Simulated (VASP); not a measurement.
# ZnSe in VASP: a series of runs

The runs below take ZnSe through single point, relaxation of the atoms, with PBE.

Everything below comes from runs of VASP 6.6.1. Logs are shortened: lines on timing, memory, paths and dates and some standing lists are left out, and cuts for length are marked.

## Step 1: The cell of the first run

The cell holds a slab with vacuum, 4 atoms: a = 4.054 Å, b = 5.733 Å, c = 18.027 Å, α = 90.00°, β = 90.00°, γ = 90.00°.

## Step 2: Single point, PBE

File INCAR:

```
SYSTEM = ZnSe
ALGO     = Normal         ! electronic algorithm
DIPOL    = 0.5 0.5 0.500
EDIFF    = 1E-6           ! SCF threshold, eV
ENCUT    = 520            ! plane-wave cutoff, eV
GGA      = PE             ! functional
IDIPOL   = 3            
ISIF     = 2              ! what is computed and relaxed
ISMEAR   = -1             ! smearing method
LASPH    = .TRUE.         ! aspherical terms in the spheres
LCHARG   = .FALSE.        ! write CHGCAR
LDIPOL   = .TRUE.       
LREAL    = .FALSE.        ! projectors in reciprocal space
LWAVE    = .FALSE.        ! write WAVECAR
NBANDS   = 26             ! bands
NELM     = 60             ! most SCF steps
PREC     = Accurate       ! precision mode
SIGMA    = 0.02           ! smearing width, eV
```

File KPOINTS:

```
k-points
0
G
  6 5 1
  0 0 0
```

File POSCAR:

```
ZnSe
1.0
    4.0536314812      0.0000000000      0.0000000000
    0.0000000000      5.7327006175      0.0000000000
    0.0000000000      0.0000000000     18.0268000000
Zn Se
2 2
Direct
    0.0000000000      0.8750000000      0.4437832632
    0.5000000000      0.3750000000      0.5562167368
    0.5000000000      0.6250000000      0.4437832632
    0.0000000000      0.1250000000      0.5562167368
```

Potentials or basis: VASP PAW PBE potentials, release 64 (Zn, Se).

Started as:

```sh
$ cat potpaw_PBE.64/Zn/POTCAR potpaw_PBE.64/Se/POTCAR > POTCAR
$ mpirun -np 1 vasp_std > vasp.out
```

OUTCAR:

```text
SYSTEM = ZnSe
   EDIFF = 1E-6
   ENCUT = 520
   GGA = PE
   ISIF = 2
   ISMEAR = -1
   LASPH = .TRUE.
   LREAL = .FALSE.
   NELM = 60
   PREC = Accurate

 ion  position               nearest neighbor table
   1  0.000  0.875  0.444-   3 2.48   3 2.48   4 2.48
   2  0.500  0.375  0.556-   4 2.48   4 2.48   3 2.48
   3  0.500  0.625  0.444-   1 2.48   1 2.48   2 2.48
   4  0.000  0.125  0.556-   2 2.48   2 2.48   1 2.48

  LATTYP: Found a simple orthorhombic cell.
 ALAT       =     4.0536314812
 B/A-ratio  =     1.4142135624
 C/A-ratio  =     4.4470742058

  Lattice vectors:

 A1 = (   4.0536314812,   0.0000000000,   0.0000000000)
 A2 = (   0.0000000000,   5.7327006175,   0.0000000000)
 A3 = (   0.0000000000,   0.0000000000,  18.0268000000)

Analysis of symmetry for initial positions (statically):
=====================================================================
 Subroutine PRICEL returns:
 Original cell was already a primitive cell.

 Routine SETGRP: Setting up the symmetry group for a
 simple orthorhombic supercell.

 Subroutine GETGRP returns: Found  4 space group operations
 (whereof  2 operations were pure point group operations)
 out of a pool of  8 trial point group operations.

The static configuration has the point symmetry C_1h.
 The point group associated with its full space group is C_2v.

Analysis of symmetry for dynamics (positions and initial velocities):
=====================================================================
 Subroutine PRICEL returns:
 Original cell was already a primitive cell.

 Routine SETGRP: Setting up the symmetry group for a
 simple orthorhombic supercell.

 Subroutine GETGRP returns: Found  4 space group operations
 (whereof  2 operations were pure point group operations)
 out of a pool of  8 trial point group operations.

The dynamic configuration has the point symmetry C_1h.
 The point group associated with its full space group is C_2v.

 Subroutine INISYM returns: Found  4 space group operations
 (whereof  2 operations are pure point group operations),
 and found     1 'primitive' translations

----------------------------------------------------------------------------------------

                                     Primitive cell

  volume of cell :     418.9114

  direct lattice vectors                    reciprocal lattice vectors
     4.053631481  0.000000000  0.000000000     0.246692381  0.000000000  0.000000000
     0.000000000  5.732700617  0.000000000     0.000000000  0.174437855  0.000000000
     0.000000000  0.000000000 18.026800000     0.000000000  0.000000000  0.055472962

  length of vectors
     4.053631481  5.732700617 18.026800000     0.246692381  0.174437855  0.055472962

  position of ions in fractional coordinates (direct lattice)
     0.000000000  0.875000000  0.443783263
     0.500000000  0.375000000  0.556216737
     0.500000000  0.625000000  0.443783263
     0.000000000  0.125000000  0.556216737

  ion indices of the primitive-cell ions
   primitive index   ion index
                 1           1
                 2           2
                 3           3
                 4           4

----------------------------------------------------------------------------------------

 KPOINTS: k-points

Automatic generation of k-mesh.
 Grid dimensions read from file:
 generate k-points for:    6    5    1

 Generating k-lattice:

  Cartesian coordinates                     Fractional coordinates (reciprocal lattice)
     0.041115397  0.000000000  0.000000000     0.166666667  0.000000000  0.000000000
     0.000000000  0.034887571  0.000000000     0.000000000  0.200000000  0.000000000
     0.000000000  0.000000000  0.055472962     0.000000000  0.000000000  1.000000000

  Length of vectors
     0.041115397  0.034887571  0.055472962

  Shift w.r.t. Gamma in fractional coordinates (k-lattice)
     0.000000000  0.000000000  0.000000000

 Subroutine IBZKPT returns following result:
 ===========================================

 Found     12 irreducible k-points:

 Following reciprocal coordinates:
            Coordinates               Weight
  0.000000  0.000000  0.000000      1.000000
  0.166667  0.000000  0.000000      2.000000
  0.333333  0.000000  0.000000      2.000000
  0.500000  0.000000  0.000000      1.000000
  0.000000  0.200000  0.000000      2.000000
  0.166667  0.200000  0.000000      4.000000
  0.333333  0.200000  0.000000      4.000000
  0.500000  0.200000  0.000000      2.000000
  0.000000  0.400000  0.000000      2.000000
  0.166667  0.400000  0.000000      4.000000
  0.333333  0.400000  0.000000      4.000000
  0.500000  0.400000  0.000000      2.000000
   k-points           NKPTS =     12   k-points in BZ     NKDIM =     12   number of bands    NBANDS=     26
   number of dos      NEDOS =    301   number of ions     NIONS =      4
   total plane-waves  NPLWV = 201600
   dimension x,y,z NGX =    30 NGY =   48 NGZ =  140
   dimension x,y,z NGXF=    60 NGYF=   96 NGZF=  280
   ions per type =               2   2
   NGX,Y,Z   is equivalent  to a cutoff of  12.30, 13.92, 12.91 a.u.
   NGXF,Y,Z  is equivalent  to a cutoff of  24.61, 27.84, 25.82 a.u.
 SYSTEM =  ZnSe
   PREC   = accura    normal or accurate (medium, high low for compatibility)
   ISTART =      0    job   : 0-new  1-cont  2-samecut
   ICHARG =      2    charge: 1-file 2-atom 10-const
   ISPIN  =      1    spin polarized calculation?
   LNONCOLLINEAR =      F non collinear calculations
   LSORBIT =      F    spin-orbit coupling
   LASPH  =      T    aspherical Exc in radial PAW
   ENCUT  =  520.0 eV  38.22 Ry    6.18 a.u.   7.54 10.66 33.52*2*pi/ulx,y,z
   NELM   =     60;   NELMIN=  2; NELMDL= -5     # of ELM steps
   EDIFF  = 0.1E-05   stopping-criterion for ELM
   LREAL  =      F    real-space projection
   EDIFFG = 0.1E-04   stopping-criterion for IOM
   NSW    =      0    number of steps for IOM
   IBRION =     -1    ionic relax: 0-MD 1-quasi-New 2-CG
   NFREE  =      0    steps in history (QN), initial steepest desc. (CG)
   ISIF   =      2    stress and relaxation
   ISYM   =      2    0-nonsym 1-usesym 2-fastsym
   POTIM  = 0.5000    time-step for ionic-motion
   TEBEG  =    0.0;   TEEND  =   0.0 temperature during run
   PSTRESS=    0.0 pullay stress
   NELECT =      36.0000    total number of electrons
   NUPDOWN=      -1.0000    fix difference up-down
   EMIN   =  10.00;   EMAX   =-10.00  energy-range for DOS
   EFERMI =   0.00;   METHOD = LEGACY
   ISMEAR =    -1;   SIGMA  =   0.02  broadening in eV -4-tet -1-fermi 0-gaus
   EFERMI_NEDOS =   21; number of points for ismear=-14 and -15
   IALGO  =     38    algorithm
   IMIX   =      4    mixing-type and parameters
     AMIX     =   0.40;   BMIX     =  1.00
     AMIX_MAG =   1.60;   BMIX_MAG =  1.00
  volume/ion in A,a.u.               =     104.73       706.74
  Fermi-wavevector in a.u.,A,eV,Ry     =   0.722440  1.365213  7.101141  0.521919
  Thomas-Fermi vector in A             =   1.812403
   LORBIT       =      0    0 simple, 1 ext, 2 COOP (PROOUT), +10 PAW based schemes
   GGA     = PE    functional components
   LHFCALC =     F    Hartree Fock is set to
   AEXX    =    0.0000 exact exchange contribution
   IVDW    =     0    specifies the selected vdW correction
   LEPSILON=     F    determine dielectric tensor
   LRPA    =     F    only Hartree local field effects (RPA)
 non-spin polarized calculation
  energy-cutoff  :      520.00
  volume of cell :      418.91
 maximum number of plane-waves:     11324
   NGX = 15   NGY = 21   NGZ = 67

 dipolmoment           0.000000      0.000000      0.000000 electrons x Angstroem

 number of electron      36.0000018 magnetization

 dipolmoment           0.000000      0.000000     -0.000000 electrons x Angstroem

 Free energy of the ion-electron system (eV)
  ---------------------------------------------------
  ext. energy  EPLUGINS =         0.00000000
  ---------------------------------------------------
  free energy    TOTEN  =       -10.42090705 eV

  energy without entropy =      -10.42090705  energy(sigma->0) =      -10.42090705

 E-fermi :  -3.3334     XC(G=0):  -2.8277

 val. band max:       -3.7710018420   @ k =   0.0000   0.0000   0.0000
 cond. band min:      -2.3165883743   @ k =   0.0000   0.0000   0.0000
 fundamental gap:      1.4544134677
 Fermi energy:        -3.3333640045

 k-point     1 :       0.0000    0.0000    0.0000
  band No.  band energies     occupation
      1     -15.8910      2.00000
      2     -15.3401      2.00000
      3     -10.0806      2.00000
      4     -10.0698      2.00000
      5     -10.0660      2.00000
      6      -9.9861      2.00000
[... 18 lines left out ...]
     25       2.3429      0.00000
     26       2.4804      0.00000

 k-point     2 :       0.1667    0.0000    0.0000
  band No.  band energies     occupation
      1     -15.7967      2.00000
      2     -15.3087      2.00000
      3     -10.0661      2.00000
      4     -10.0544      2.00000
      5     -10.0367      2.00000
      6     -10.0034      2.00000
[... 18 lines left out ...]
     25       2.2382      0.00000
     26       2.4864      0.00000

 k-point     3 :       0.3333    0.0000    0.0000
  band No.  band energies     occupation
      1     -15.5686      2.00000
      2     -15.2727      2.00000
      3     -10.0291      2.00000
      4     -10.0147      2.00000
      5     -10.0055      2.00000
      6      -9.9908      2.00000
[... 224 lines left out ...]
 k-point    11 :       0.3333    0.4000    0.0000
  band No.  band energies     occupation
      1     -15.4622      2.00000
      2     -15.3705      2.00000
      3     -10.0404      2.00000
      4     -10.0355      2.00000
      5      -9.9752      2.00000
      6      -9.9655      2.00000
[... 18 lines left out ...]
     25       2.7541      0.00000
     26       3.0692      0.00000

 k-point    12 :       0.5000    0.4000    0.0000
  band No.  band energies     occupation
      1     -15.3436      2.00000
      2     -15.3436      2.00000
      3     -10.0326      2.00000
      4     -10.0326      2.00000
      5      -9.9533      2.00000
      6      -9.9533      2.00000
[... 18 lines left out ...]
     25       3.7499      0.00000
     26       3.7499      0.00000

------------------------ aborting loop because EDIFF is reached ----------------------------------------

 vacuum level on the upper side and lower side of the slab       (xc-potential included)        -0.077        -0.077

  FORCE on cell =-STRESS in cart. coord.  units (eV):
  Direction    XX          YY          ZZ          XY          YZ          ZX
  --------------------------------------------------------------------------------------
  -------------------------------------------------------------------------------------
  Total       -2.1346652     -2.2303639     -1.2630190      0.0000000      0.0000000      0.0000000
  in kB       -8.1642856     -8.5302966     -4.8305691      0.0000000      0.0000000      0.0000000
  external PRESSURE =      -7.1750504 kB  Pullay stress =       0.0000000 kB

 VOLUME and BASIS-vectors are now :
 -----------------------------------------------------------------------------
  energy-cutoff  :      520.00
  volume of cell :      418.91
      direct lattice vectors                 reciprocal lattice vectors
     4.053631481  0.000000000  0.000000000     0.246692381  0.000000000  0.000000000
     0.000000000  5.732700617  0.000000000     0.000000000  0.174437855  0.000000000
     0.000000000  0.000000000 18.026800000     0.000000000  0.000000000  0.055472962

 POSITION                                       TOTAL-FORCE (eV/Angst)
 -----------------------------------------------------------------------------------
      0.00000      5.01611      7.99999         0.000000     -0.640751      1.014633
      2.02682      2.14976     10.02681         0.000000     -0.640751     -1.014633
      2.02682      3.58294      7.99999         0.000000      0.640751     -0.389545
      0.00000      0.71659     10.02681         0.000000      0.640751      0.389545
 -----------------------------------------------------------------------------------
    total drift:                                0.000000     -0.000151      0.000000

  FREE ENERGIE OF THE ION-ELECTRON SYSTEM (eV)
  ---------------------------------------------------
  free  energy   TOTEN  =       -10.4209070545 eV

  energy  without entropy=      -10.4209070545  energy(sigma->0) =      -10.42090705

 vacuum level on the upper side and lower side of the slab         1.379         1.379
```

Run time: 3.3 min. Hardware: 1 thread of Intel Xeon Platinum 8259CL at 2.50GHz (Skylake/Cascade Lake), shared host; peak memory 0.52 GiB.

What came out:

| Item | Value |
| --- | --- |
| Free energy | -10.4209 eV |
| Largest force | 1.200 eV/Å |
| Band gap on the k mesh | 1.45 eV |

Forces on the atoms (eV/Å):
```
Zn   0.000 -0.641  1.015
Zn   0.000 -0.641 -1.015
Se   0.000  0.641 -0.390
Se   0.000  0.641  0.390
```

Levels at points of the mesh, in eV from the valence-band top:
```tsv
k point	band 16	band 17	band 18	band 19	band 20	band 21
(0.00, 0.00, 0.00)	-1.09	-0.98	0.00	1.45	3.09	4.20
(0.50, 0.00, 0.00)	-1.72	-0.64	-0.64	2.58	2.58	4.43
```

(Continued in part 2 of 2.)
